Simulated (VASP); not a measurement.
# Mg (I4/mmm) in VASP: notebook

The runs below take Mg through single point, with PBEsol.

All numbers are computed with VASP 6.6.1; they aren't measurements. Logs are shortened: lines on timing, memory, paths and dates and some standing lists are left out, and cuts for length are marked.

### 1 The cell of the first run

It takes space group I4/mmm (No. 139, tetragonal). Conventional cell: a = 3.729 Å, b = 3.729 Å, c = 3.804 Å, α = 90.00°, β = 90.00°, γ = 90.00°. Within 4.3 Å of Mg (site symmetry 4/mmm) lie 14 Mg at 3.25 to 3.80 Å.

### 2 Single point, PBEsol

The input, INCAR:

```
SYSTEM = Mg
PREC = Accurate
ENCUT = 520
EDIFF = 1E-6
ISMEAR = 0
SIGMA = 0.15
LREAL = .False.
LASPH = .True.
NELM = 80
ALGO = Normal
ISIF = 2
LWAVE = .False.
LCHARG = .True.
GGA = PS
LELF = .True.
LVHAR = .True.
NBANDS = 7
```

The input, KPOINTS:

```
Automatic mesh
0
Gamma
  18 18 18
  0 0 0
```

The input, POSCAR:

```
Mg
1.0
   -1.8644500000      1.8644500000      1.9018000000
    1.8644500000     -1.8644500000      1.9018000000
    1.8644500000      1.8644500000     -1.9018000000
Mg
1
Direct
    0.0000000000      0.0000000000      0.0000000000
```

Potentials or basis: VASP PAW PBE potentials, release 64 (Mg).

Run with:

```
$ cat potpaw_PBE.64/Mg/POTCAR > POTCAR
$ mpirun -np 1 vasp_std > vasp.out
```

OUTCAR:

```text
SYSTEM = Mg
   PREC = Accurate
   ENCUT = 520
   EDIFF = 1E-6
   ISMEAR = 0
   LREAL = .False.
   LASPH = .True.
   NELM = 80
   ISIF = 2
   GGA = PS

 ion  position               nearest neighbor table
   1  0.000  0.000  0.000-

  LATTYP: Found a body centered tetragonal cell.
 ALAT       =     3.7289000000
 C/A-ratio  =     1.0200327174

  Lattice vectors:

 A1 = (  -1.8644500000,   1.8644500000,   1.9018000000)
 A2 = (   1.8644500000,  -1.8644500000,   1.9018000000)
 A3 = (   1.8644500000,   1.8644500000,  -1.9018000000)

Analysis of symmetry for initial positions (statically):
=====================================================================
 Subroutine PRICEL returns:
 Original cell was already a primitive cell.

 Routine SETGRP: Setting up the symmetry group for a
 body centered tetragonal supercell.

 Subroutine GETGRP returns: Found 16 space group operations
 (whereof 16 operations were pure point group operations)
 out of a pool of 16 trial point group operations.

The static configuration has the point symmetry D_4h.

Analysis of symmetry for dynamics (positions and initial velocities):
=====================================================================
 Subroutine PRICEL returns:
 Original cell was already a primitive cell.

 Routine SETGRP: Setting up the symmetry group for a
 body centered tetragonal supercell.

 Subroutine GETGRP returns: Found 16 space group operations
 (whereof 16 operations were pure point group operations)
 out of a pool of 16 trial point group operations.

The dynamic configuration has the point symmetry D_4h.

 Subroutine INISYM returns: Found 16 space group operations
 (whereof 16 operations are pure point group operations),
 and found     1 'primitive' translations

----------------------------------------------------------------------------------------

                                     Primitive cell

  volume of cell :      26.4439

  direct lattice vectors                    reciprocal lattice vectors
    -1.864450000  1.864450000  1.901800000     0.000000000  0.268175601  0.262908823
     1.864450000 -1.864450000  1.901800000     0.268175601  0.000000000  0.262908823
     1.864450000  1.864450000 -1.901800000     0.268175601  0.268175601  0.000000000

  length of vectors
     3.251029198  3.251029198  3.251029198     0.375551864  0.375551864  0.379257573

  position of ions in fractional coordinates (direct lattice)
     0.000000000  0.000000000  0.000000000

  ion indices of the primitive-cell ions
   primitive index   ion index
                 1           1

----------------------------------------------------------------------------------------

 KPOINTS: Automatic mesh

Automatic generation of k-mesh.
 Grid dimensions read from file:
 generate k-points for:   18   18   18

 Generating k-lattice:

  Cartesian coordinates                     Fractional coordinates (reciprocal lattice)
     0.000000000  0.014898645  0.014606046     0.055555556  0.000000000 -0.000000000
     0.014898645  0.000000000  0.014606046     0.000000000  0.055555556 -0.000000000
     0.014898645  0.014898645  0.000000000     0.000000000  0.000000000  0.055555556

  Length of vectors
     0.020863992  0.020863992  0.021069865

  Shift w.r.t. Gamma in fractional coordinates (k-lattice)
     0.000000000  0.000000000  0.000000000

 Subroutine IBZKPT returns following result:
 ===========================================

 Found    480 irreducible k-points:

 Following reciprocal coordinates:
            Coordinates               Weight
  0.000000  0.000000  0.000000      1.000000
  0.055556 -0.000000  0.000000      8.000000
  0.111111 -0.000000  0.000000      8.000000
  0.166667 -0.000000  0.000000      8.000000
  0.222222 -0.000000  0.000000      8.000000
  0.277778 -0.000000  0.000000      8.000000
[... 16 lines left out ...]
 -0.277778  0.055556 -0.000000     16.000000
 -0.222222  0.055556  0.000000     16.000000
 [... further k-points ...]
   k-points           NKPTS =    480   k-points in BZ     NKDIM =    480   number of bands    NBANDS=      7
   number of dos      NEDOS =    301   number of ions     NIONS =      1
   total plane-waves  NPLWV =  13824
   dimension x,y,z NGX =    24 NGY =   24 NGZ =   24
   dimension x,y,z NGXF=    48 NGYF=   48 NGZF=   48
   ions per type =               1
   NGX,Y,Z   is equivalent  to a cutoff of  12.27, 12.27, 12.27 a.u.
   NGXF,Y,Z  is equivalent  to a cutoff of  24.55, 24.55, 24.55 a.u.
 SYSTEM =  Mg
   PREC   = accura    normal or accurate (medium, high low for compatibility)
   ISTART =      0    job   : 0-new  1-cont  2-samecut
   ICHARG =      2    charge: 1-file 2-atom 10-const
   ISPIN  =      1    spin polarized calculation?
   LNONCOLLINEAR =      F non collinear calculations
   LSORBIT =      F    spin-orbit coupling
   LASPH  =      T    aspherical Exc in radial PAW
   ENCUT  =  520.0 eV  38.22 Ry    6.18 a.u.   6.04  6.04  6.04*2*pi/ulx,y,z
   NELM   =     80;   NELMIN=  2; NELMDL= -5     # of ELM steps
   EDIFF  = 0.1E-05   stopping-criterion for ELM
   LREAL  =      F    real-space projection
   EDIFFG = 0.1E-04   stopping-criterion for IOM
   NSW    =      0    number of steps for IOM
   IBRION =     -1    ionic relax: 0-MD 1-quasi-New 2-CG
   NFREE  =      0    steps in history (QN), initial steepest desc. (CG)
   ISIF   =      2    stress and relaxation
   ISYM   =      2    0-nonsym 1-usesym 2-fastsym
   POTIM  = 0.5000    time-step for ionic-motion
   TEBEG  =    0.0;   TEEND  =   0.0 temperature during run
   PSTRESS=    0.0 pullay stress
   NELECT =       2.0000    total number of electrons
   NUPDOWN=      -1.0000    fix difference up-down
   EMIN   =  10.00;   EMAX   =-10.00  energy-range for DOS
   EFERMI =   0.00;   METHOD = LEGACY
   ISMEAR =     0;   SIGMA  =   0.15  broadening in eV -4-tet -1-fermi 0-gaus
   EFERMI_NEDOS =   21; number of points for ismear=-14 and -15
   IALGO  =     38    algorithm
   IMIX   =      4    mixing-type and parameters
     AMIX     =   0.40;   BMIX     =  1.00
     AMIX_MAG =   1.60;   BMIX_MAG =  1.00
  volume/ion in A,a.u.               =      26.44       178.45
  Fermi-wavevector in a.u.,A,eV,Ry     =   0.692324  1.308303  6.521443  0.479313
  Thomas-Fermi vector in A             =   1.774225
   LORBIT       =      0    0 simple, 1 ext, 2 COOP (PROOUT), +10 PAW based schemes
   GGA     = PS    functional components
   LHFCALC =     F    Hartree Fock is set to
   AEXX    =    0.0000 exact exchange contribution
   IVDW    =     0    specifies the selected vdW correction
   LEPSILON=     F    determine dielectric tensor
   LRPA    =     F    only Hartree local field effects (RPA)
 non-spin polarized calculation
 Gauss-broadening in eV      SIGMA  =   0.15
  energy-cutoff  :      520.00
  volume of cell :       26.44
 maximum number of plane-waves:       731
   NGX = 13   NGY = 13   NGZ = 13

 number of electron       2.0000000 magnetization

 Free energy of the ion-electron system (eV)
  ---------------------------------------------------
  ext. energy  EPLUGINS =         0.00000000
  ---------------------------------------------------
  free energy    TOTEN  =        -1.63570050 eV

  energy without entropy =       -1.63077918  energy(sigma->0) =       -1.63323984

 E-fermi :   1.9293     XC(G=0):  -8.1051

 val. band max:        1.9281354743   @ k =  -0.4444   0.5000   0.1111
 cond. band min:       1.9319379022   @ k =  -0.3889   0.3889   0.3889
 fundamental gap:      0.0038024279
 Fermi energy:         1.9293011511

 k-point     1 :       0.0000    0.0000    0.0000
  band No.  band energies     occupation
      1      -4.4386      2.00000
      2      13.8850      0.00000
      3      13.8850      0.00000
      4      14.2374      0.00000
      5      15.1230      0.00000
      6      15.2651      0.00000
      7      15.2651      0.00000

 k-point     2 :       0.0556   -0.0000    0.0000
  band No.  band energies     occupation
      1      -4.3729      2.00000
      2      12.9641      0.00000
      3      13.4719      0.00000
      4      13.8306      0.00000
      5      14.7617      0.00000
      6      15.2021      0.00000
      7      15.5172      0.00000

 k-point     3 :       0.1111   -0.0000    0.0000
  band No.  band energies     occupation
      1      -4.1762      2.00000
      2      11.2858      0.00000
      3      12.7719      0.00000
      4      13.1225      0.00000
      5      14.0505      0.00000
      6      14.6954      0.00000
      7      15.8299      0.00000

 k-point     4 :       0.1667   -0.0000    0.0000
  band No.  band energies     occupation
      1      -3.8491      2.00000
      2       9.5286      0.00000
      3      12.1094      0.00000
      4      12.4013      0.00000
      5      13.3571      0.00000
      6      14.1694      0.00000
      7      16.2001      0.00000

 k-point     5 :       0.2222   -0.0000    0.0000
  band No.  band energies     occupation
      1      -3.3927      2.00000
      2       7.8237      0.00000
      3      11.5336      0.00000
      4      11.7564      0.00000
      5      12.7454      0.00000
      6      13.6691      0.00000
      7      16.5892      0.00000

 k-point     6 :       0.2778   -0.0000    0.0000
  band No.  band energies     occupation
      1      -2.8087      2.00000
      2       6.2050      0.00000
      3      11.0526      0.00000
      4      11.2208      0.00000
      5      12.2366      0.00000
      6      13.2198      0.00000
      7      17.0572      0.00000

 k-point     7 :       0.3333   -0.0000    0.0000
  band No.  band energies     occupation
      1      -2.0990      2.00000
      2       4.6857      0.00000
      3      10.6667      0.00000
      4      10.8092      0.00000
      5      11.8381      0.00000
      6      12.8463      0.00000
      7      17.6199      0.00000
[... 121 lines left out ...]
 k-point    20 :      -0.4444    0.0556   -0.0000
  band No.  band energies     occupation
      1      -0.7474      2.00000
      2       2.6424      0.00000
      3       9.2970      0.00000
      4      10.3466      0.00000
      5      11.9424      0.00000
      6      13.1688      0.00000
      7      17.8357      0.00000

 k-point    21 :      -0.3889    0.0556   -0.0000
  band No.  band energies     occupation
      1      -1.6408      2.00000
      2       3.9974      0.00000
      3       9.5530      0.00000
      4      10.5494      0.00000
      5      12.1930      0.00000
      6      13.3565      0.00000
      7      17.1151      0.00000

 k-point    22 :      -0.3333    0.0556   -0.0000
  band No.  band energies     occupation
      1      -2.4133      2.00000
      2       5.4617      0.00000
      3       9.9262      0.00000
      4      10.8628      0.00000
      5      12.5579      0.00000
      6      13.6321      0.00000
      7      16.4996      0.00000

 k-point    23 :      -0.2778    0.0556   -0.0000
  band No.  band energies     occupation
      1      -3.0615      2.00000
      2       7.0286      0.00000
      3      10.4140      0.00000
      4      11.2845      0.00000
      5      13.0326      0.00000
      6      13.9670      0.00000
      7      16.0198      0.00000

 k-point    24 :      -0.2222    0.0556    0.0000
  band No.  band energies     occupation
      1      -3.5829      2.00000
      2       8.6881      0.00000
      3      11.0121      0.00000
      4      11.8097      0.00000
      5      13.6079      0.00000
      6      14.2965      0.00000
      7      15.7259      0.00000

 [... further k-points ...]

------------------------ aborting loop because EDIFF is reached ----------------------------------------

  FORCE on cell =-STRESS in cart. coord.  units (eV):
  Direction    XX          YY          ZZ          XY          YZ          ZX
  --------------------------------------------------------------------------------------
  -------------------------------------------------------------------------------------
  Total       -0.7213824     -0.7213824     -0.7060289      0.0000000     -0.0000000      0.0000000
  in kB      -43.7068823    -43.7068823    -42.7766500      0.0000000     -0.0000000      0.0000000
  external PRESSURE =     -43.3968048 kB  Pullay stress =       0.0000000 kB

 VOLUME and BASIS-vectors are now :
 -----------------------------------------------------------------------------
  energy-cutoff  :      520.00
  volume of cell :       26.44
      direct lattice vectors                 reciprocal lattice vectors
    -1.864450000  1.864450000  1.901800000     0.000000000  0.268175601  0.262908823
     1.864450000 -1.864450000  1.901800000     0.268175601  0.000000000  0.262908823
     1.864450000  1.864450000 -1.901800000     0.268175601  0.268175601  0.000000000

 POSITION                                       TOTAL-FORCE (eV/Angst)
 -----------------------------------------------------------------------------------
      0.00000      0.00000      0.00000        -0.000000      0.000000      0.000000
 -----------------------------------------------------------------------------------
    total drift:                               -0.000000     -0.000000     -0.000000

  FREE ENERGIE OF THE ION-ELECTRON SYSTEM (eV)
  ---------------------------------------------------
  free  energy   TOTEN  =        -1.6357004995 eV

  energy  without entropy=       -1.6307791846  energy(sigma->0) =       -1.63323984
```

Run time: 41 s. Hardware: 1 thread of AMD EPYC 7R13 (Zen 3), shared host; peak memory 0.18 GiB.

Results:

| Quantity | Value |
| --- | --- |
| Free energy | -1.6357 eV |
| Pressure | -4.3 GPa |
| Band gap on the k mesh | zero (bands 1 and 2 overlap by 4.17 eV) |

Stress tensor (GPa, compression positive):
```
-4.37  0.00  0.00
 0.00 -4.37  0.00
 0.00  0.00 -4.28
```

Caveat: the cell stands under tension; the PAW data sets were made with another functional, which shifts forces and pressure a little.

### 3 Single point, PBEsol

This run uses another cell than the first one, of 25.25 Å³/atom.

The input, INCAR:

```
PREC = Accurate ; ENCUT = 520
EDIFF = 1E-7 ; ISMEAR = 0
SIGMA = 0.15 ; LREAL = F
LASPH = T ; NELM = 80
ALGO = Fast ; ISIF = 2
LWAVE = F ; LCHARG = F
GGA = PS ; NBANDS = 7
```

The input, KPOINTS:

```
Automatic mesh
0
Gamma
  18 18 18
```

The input, POSCAR:

```
Mg
1.0
   -1.8219578674      1.8219578674      1.9018000000
    1.8219578674     -1.8219578674      1.9018000000
    1.8219578674      1.8219578674     -1.9018000000
Mg
1
Direct
    0.0000000000      0.0000000000      0.0000000000
```

Potentials or basis: VASP PAW PBE potentials, release 64 (Mg).

Run with:

```
$ cat potpaw_PBE.64/Mg/POTCAR > POTCAR
$ mpirun -np 1 vasp_std > vasp.out
```

Run time: 29 s. Hardware: 1 thread of Intel Xeon 8481C, shared host; peak memory 0.21 GiB.

It converged, with:

| Item | Value |
| --- | --- |
| Free energy | -1.6651 eV |
| Pressure | -3.4 GPa |
| Band gap on the k mesh | zero (bands 1 and 2 overlap by 4.00 eV) |

Stress tensor (GPa, compression positive):
```
-3.50  0.00  0.00
 0.00 -3.50  0.00
 0.00  0.00 -3.28
```

Levels at points of the mesh, in eV from the Fermi level:
```
           k point  band 1  band 2  band 3  band 4  band 5
(0.00, 0.00, 0.00)   -6.55   12.12   12.12   12.90   13.63
(0.50, 0.00, 0.00)   -1.41   -1.03    8.51    8.83    9.83
(0.50, 0.50, 0.00)   -1.24   -0.75    7.83    8.19    9.07
(0.50, 0.50, 0.50)    2.97    3.69    3.88    3.88    4.16
```

Caveat: the cell stands under tension; the PAW data sets were made with another functional, which shifts forces and pressure a little.

The gap in the log of VASP goes by the Fermi energy; the results here count the filled bands.